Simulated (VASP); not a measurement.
# CdH2 (Fm-3m) in VASP: single point with PBE

Aim: the single point of CdH2 with PBE.

Everything below comes from runs of VASP 6.6.1. Logs are shortened: lines on timing, memory, paths and dates and some standing lists are left out, and cuts for length are marked.

## (1) The cell of the first run

Symmetry: Fm-3m, No. 225, cubic system. The conventional cell has a = 5.054 Å, b = 5.054 Å, c = 5.054 Å, α = 90.00°, β = 90.00°, γ = 90.00°. Cd (site symmetry m-3m) has 8 H at 2.19 Å within 2.9 Å. Within 2.9 Å of H (site symmetry -43m) lie 4 Cd at 2.19 Å and 6 H at 2.53 Å.

## (2) Single point, PBE

The input, INCAR:

```
ALGO     = Normal         # electronic algorithm
EDIFF    = 1E-6           # SCF threshold, eV
ENCUT    = 500            # plane-wave cutoff, eV
GGA      = PE             # functional
GGA_COMPAT= False        
ISIF     = 2              # what is computed and relaxed
ISMEAR   = 0              # smearing method
LASPH    = True           # aspherical terms in the spheres
LCHARG   = False          # write CHGCAR
LREAL    = False          # projectors in reciprocal space
LWAVE    = False          # write WAVECAR
NBANDS   = 14             # bands
NELM     = 120            # most SCF steps
PREC     = Accurate       # precision mode
SIGMA    = 0.05           # smearing width, eV
```

The input, KPOINTS:

```
k-points
0
Gamma
  6 6 6
```

The input, POSCAR:

```
CdH2
1.0
    0.0000000000      2.5271675575      2.5271675575
    2.5271675575      0.0000000000      2.5271675575
    2.5271675575      2.5271675575      0.0000000000
Cd H
1 2
Direct
    0.0000000000      0.0000000000      0.0000000000
    0.2500000000      0.2500000000      0.2500000000
    0.7500000000      0.7500000000      0.7500000000
```

Potentials or basis: VASP PAW PBE potentials, release 64 (Cd, H).

The run is started by

```sh
> cat potpaw_PBE.64/Cd/POTCAR potpaw_PBE.64/H/POTCAR > POTCAR
> mpirun -np 1 vasp_std > vasp.out
```

OUTCAR:

```text
EDIFF = 1E-6
   ENCUT = 500
   GGA = PE
   ISIF = 2
   ISMEAR = 0
   LASPH = True
   LREAL = False
   NELM = 120
   PREC = Accurate

 ion  position               nearest neighbor table
   1  0.000  0.000  0.000-   3 2.19   3 2.19   3 2.19   2 2.19   3 2.19   2 2.19   2 2.19   2 2.19

   2  0.250  0.250  0.250-   1 2.19   1 2.19   1 2.19   1 2.19
   3  0.750  0.750  0.750-   1 2.19   1 2.19   1 2.19   1 2.19

  LATTYP: Found a face centered cubic cell.
 ALAT       =     5.0543351150

  Lattice vectors:

 A1 = (   0.0000000000,   2.5271675575,   2.5271675575)
 A2 = (   2.5271675575,   0.0000000000,   2.5271675575)
 A3 = (   2.5271675575,   2.5271675575,   0.0000000000)

Analysis of symmetry for initial positions (statically):
=====================================================================
 Subroutine PRICEL returns:
 Original cell was already a primitive cell.

 Routine SETGRP: Setting up the symmetry group for a
 face centered cubic supercell.

 Subroutine GETGRP returns: Found 48 space group operations
 (whereof 48 operations were pure point group operations)
 out of a pool of 48 trial point group operations.

The static configuration has the point symmetry O_h .

Analysis of symmetry for dynamics (positions and initial velocities):
=====================================================================
 Subroutine PRICEL returns:
 Original cell was already a primitive cell.

 Routine SETGRP: Setting up the symmetry group for a
 face centered cubic supercell.

 Subroutine GETGRP returns: Found 48 space group operations
 (whereof 48 operations were pure point group operations)
 out of a pool of 48 trial point group operations.

The dynamic configuration has the point symmetry O_h .

 Subroutine INISYM returns: Found 48 space group operations
 (whereof 48 operations are pure point group operations),
 and found     1 'primitive' translations

----------------------------------------------------------------------------------------

                                     Primitive cell

  volume of cell :      32.2799

  direct lattice vectors                    reciprocal lattice vectors
     0.000000000  2.527167557  2.527167557    -0.197849960  0.197849960  0.197849960
     2.527167557  0.000000000  2.527167557     0.197849960 -0.197849960  0.197849960
     2.527167557  2.527167557  0.000000000     0.197849960  0.197849960 -0.197849960

  length of vectors
     3.573954634  3.573954634  3.573954634     0.342686183  0.342686183  0.342686183

  position of ions in fractional coordinates (direct lattice)
     0.000000000  0.000000000  0.000000000
     0.250000000  0.250000000  0.250000000
     0.750000000  0.750000000  0.750000000

  ion indices of the primitive-cell ions
   primitive index   ion index
                 1           1
                 2           2
                 3           3

----------------------------------------------------------------------------------------

 KPOINTS: k-points

Automatic generation of k-mesh.
 Grid dimensions read from file:
 generate k-points for:    6    6    6

 Generating k-lattice:

  Cartesian coordinates                     Fractional coordinates (reciprocal lattice)
    -0.032974993  0.032974993  0.032974993     0.166666667  0.000000000  0.000000000
     0.032974993 -0.032974993  0.032974993     0.000000000  0.166666667  0.000000000
     0.032974993  0.032974993 -0.032974993     0.000000000  0.000000000  0.166666667

  Length of vectors
     0.057114364  0.057114364  0.057114364

  Shift w.r.t. Gamma in fractional coordinates (k-lattice)
     0.000000000  0.000000000  0.000000000

 Subroutine IBZKPT returns following result:
 ===========================================

 Found     16 irreducible k-points:

 Following reciprocal coordinates:
            Coordinates               Weight
  0.000000  0.000000  0.000000      1.000000
  0.166667  0.000000  0.000000      8.000000
  0.333333  0.000000  0.000000      8.000000
  0.500000  0.000000  0.000000      4.000000
  0.166667  0.166667  0.000000      6.000000
  0.333333  0.166667  0.000000     24.000000
[... 8 lines left out ...]
 -0.333333  0.333333  0.166667     24.000000
 -0.333333  0.500000  0.166667     12.000000
   k-points           NKPTS =     16   k-points in BZ     NKDIM =     16   number of bands    NBANDS=     14
   number of dos      NEDOS =    301   number of ions     NIONS =      3
   total plane-waves  NPLWV =  21952
   dimension x,y,z NGX =    28 NGY =   28 NGZ =   28
   dimension x,y,z NGXF=    56 NGYF=   56 NGZF=   56
   ions per type =               1   2
   NGX,Y,Z   is equivalent  to a cutoff of  13.02, 13.02, 13.02 a.u.
   NGXF,Y,Z  is equivalent  to a cutoff of  26.05, 26.05, 26.05 a.u.
 SYSTEM =  unknown system
   PREC   = accura    normal or accurate (medium, high low for compatibility)
   ISTART =      0    job   : 0-new  1-cont  2-samecut
   ICHARG =      2    charge: 1-file 2-atom 10-const
   ISPIN  =      1    spin polarized calculation?
   LNONCOLLINEAR =      F non collinear calculations
   LSORBIT =      F    spin-orbit coupling
   LASPH  =      T    aspherical Exc in radial PAW
   ENCUT  =  500.0 eV  36.75 Ry    6.06 a.u.   6.52  6.52  6.52*2*pi/ulx,y,z
   NELM   =    120;   NELMIN=  2; NELMDL= -5     # of ELM steps
   EDIFF  = 0.1E-05   stopping-criterion for ELM
   LREAL  =      F    real-space projection
   EDIFFG = 0.1E-04   stopping-criterion for IOM
   NSW    =      0    number of steps for IOM
   IBRION =     -1    ionic relax: 0-MD 1-quasi-New 2-CG
   NFREE  =      0    steps in history (QN), initial steepest desc. (CG)
   ISIF   =      2    stress and relaxation
   ISYM   =      2    0-nonsym 1-usesym 2-fastsym
   POTIM  = 0.5000    time-step for ionic-motion
   TEBEG  =    0.0;   TEEND  =   0.0 temperature during run
   PSTRESS=    0.0 pullay stress
   NELECT =      14.0000    total number of electrons
   NUPDOWN=      -1.0000    fix difference up-down
   EMIN   =  10.00;   EMAX   =-10.00  energy-range for DOS
   EFERMI =   0.00;   METHOD = LEGACY
   ISMEAR =     0;   SIGMA  =   0.05  broadening in eV -4-tet -1-fermi 0-gaus
   EFERMI_NEDOS =   21; number of points for ismear=-14 and -15
   IALGO  =     38    algorithm
   IMIX   =      4    mixing-type and parameters
     AMIX     =   0.40;   BMIX     =  1.00
     AMIX_MAG =   1.60;   BMIX_MAG =  1.00
  volume/ion in A,a.u.               =      10.76        72.61
  Fermi-wavevector in a.u.,A,eV,Ry     =   1.239196  2.341742 20.893211  1.535608
  Thomas-Fermi vector in A             =   2.373690
   LORBIT       =      0    0 simple, 1 ext, 2 COOP (PROOUT), +10 PAW based schemes
   GGA     = PE    functional components
   LHFCALC =     F    Hartree Fock is set to
   AEXX    =    0.0000 exact exchange contribution
   IVDW    =     0    specifies the selected vdW correction
   LEPSILON=     F    determine dielectric tensor
   LRPA    =     F    only Hartree local field effects (RPA)
 non-spin polarized calculation
 Gauss-broadening in eV      SIGMA  =   0.05
  energy-cutoff  :      500.00
  volume of cell :       32.28
 maximum number of plane-waves:       869
 NGX is ok and might be reduce to    28

 number of electron      13.9999998 magnetization

 Free energy of the ion-electron system (eV)
  ---------------------------------------------------
  ext. energy  EPLUGINS =         0.00000000
  ---------------------------------------------------
  free energy    TOTEN  =        -5.83025160 eV

  energy without entropy =       -5.82828670  energy(sigma->0) =       -5.82926915

 E-fermi :   1.7316     XC(G=0): -10.0496

 val. band max:        1.7179523695   @ k =   0.1667   0.0000   0.0000
 cond. band min:       1.7524221546   @ k =   0.3333   0.3333   0.0000
 fundamental gap:      0.0344697851
 Fermi energy:         1.7315606953

 k-point     1 :       0.0000    0.0000    0.0000
  band No.  band energies     occupation
      1      -8.0440      2.00000
      2      -7.1703      2.00000
      3      -7.1703      2.00000
      4      -7.1703      2.00000
      5      -6.9051      2.00000
      6      -6.9051      2.00000
      7       1.9305      0.00000
      8      12.1615      0.00000
      9      12.1615      0.00000
     10      12.1615      0.00000
     11      12.1910      0.00000
     12      13.8193      0.00000
     13      13.8193      0.00000
     14      13.8193      0.00000

 k-point     2 :       0.1667    0.0000    0.0000
  band No.  band energies     occupation
      1      -7.6669      2.00000
      2      -7.1636      2.00000
      3      -7.1241      2.00000
      4      -7.1241      2.00000
      5      -6.9051      2.00000
      6      -6.9051      2.00000
      7       1.7180      1.29969
      8       8.5018      0.00000
      9      10.7341      0.00000
     10      11.0312      0.00000
     11      11.0312      0.00000
     12      15.2774      0.00000
     13      15.2774      0.00000
     14      16.0525      0.00000

 k-point     3 :       0.3333    0.0000    0.0000
  band No.  band energies     occupation
      1      -7.7671      2.00000
      2      -7.1110      2.00000
      3      -7.1110      2.00000
      4      -6.8201      2.00000
      5      -6.8201      2.00000
      6      -5.7534      2.00000
      7      -0.1149      2.00000
      8       6.7821      0.00000
      9       8.7879      0.00000
     10       9.9759      0.00000
     11       9.9759      0.00000
     12      13.7889      0.00000
     13      13.7889      0.00000
     14      18.2997      0.00000
[... 188 lines left out ...]
 k-point    15 :      -0.3333    0.3333    0.1667
  band No.  band energies     occupation
      1      -7.5716      2.00000
      2      -7.3736      2.00000
      3      -7.1016      2.00000
      4      -6.9076      2.00000
      5      -6.7652      2.00000
      6      -2.1305      2.00000
      7      -2.0896      2.00000
      8       2.4857      0.00000
      9       4.8154      0.00000
     10      10.0905      0.00000
     11      10.7536      0.00000
     12      15.8408      0.00000
     13      17.1319      0.00000
     14      19.2318      0.00000

 k-point    16 :      -0.3333    0.5000    0.1667
  band No.  band energies     occupation
      1      -7.7117      2.00000
      2      -7.2096      2.00000
      3      -7.1663      2.00000
      4      -6.8252      2.00000
      5      -6.7213      2.00000
      6      -2.6285      2.00000
      7      -0.2816      2.00000
      8       1.0569      2.00000
      9       4.2306      0.00000
     10       8.5740      0.00000
     11      12.7225      0.00000
     12      13.2973      0.00000
     13      18.9160      0.00000
     14      20.9613      0.00000

------------------------ aborting loop because EDIFF is reached ----------------------------------------

  FORCE on cell =-STRESS in cart. coord.  units (eV):
  Direction    XX          YY          ZZ          XY          YZ          ZX
  --------------------------------------------------------------------------------------
  -------------------------------------------------------------------------------------
  Total        0.3738714      0.3738714      0.3738714     -0.0000000     -0.0000000      0.0000000
  in kB       18.5566993     18.5566993     18.5566993     -0.0000000     -0.0000000      0.0000000
  external PRESSURE =      18.5566993 kB  Pullay stress =       0.0000000 kB

 VOLUME and BASIS-vectors are now :
 -----------------------------------------------------------------------------
  energy-cutoff  :      500.00
  volume of cell :       32.28
      direct lattice vectors                 reciprocal lattice vectors
     0.000000000  2.527167557  2.527167557    -0.197849960  0.197849960  0.197849960
     2.527167557  0.000000000  2.527167557     0.197849960 -0.197849960  0.197849960
     2.527167557  2.527167557  0.000000000     0.197849960  0.197849960 -0.197849960

 POSITION                                       TOTAL-FORCE (eV/Angst)
 -----------------------------------------------------------------------------------
      0.00000      0.00000      0.00000         0.000000     -0.000000      0.000000
      1.26358      1.26358      1.26358        -0.000000     -0.000000     -0.000000
      3.79075      3.79075      3.79075         0.000000      0.000000      0.000000
 -----------------------------------------------------------------------------------
    total drift:                               -0.000000     -0.000000      0.000000

  FREE ENERGIE OF THE ION-ELECTRON SYSTEM (eV)
  ---------------------------------------------------
  free  energy   TOTEN  =        -5.8302516026 eV

  energy  without entropy=       -5.8282866961  energy(sigma->0) =       -5.82926915
```

Wall time 12 s (1 thread of Intel Xeon 8481C, shared host); peak memory 0.15 GiB.

Results:

```yaml
Free_energy: -5.8303 eV
Pressure: 1.9 GPa
Band_gap_on_the_k_mesh: zero (bands 7 and 8 overlap by 0.87 eV)
```

Levels at points of the mesh, in eV from the Fermi level:
```tsv
k point	band 5	band 6	band 7	band 8	band 9	band 10
(0.00, 0.00, 0.00)	-8.64	-8.64	0.20	10.43	10.43	10.43
(0.50, 0.00, 0.00)	-8.48	-5.27	-4.53	5.36	5.93	7.86
(0.50, 0.50, 0.00)	-8.45	-5.44	-0.91	-0.02	3.99	3.99
```

Caveat: the structure was generated, so it needn't be the stable form of CdH2.

The gap in the log of VASP goes by the Fermi energy; the results here count the filled bands.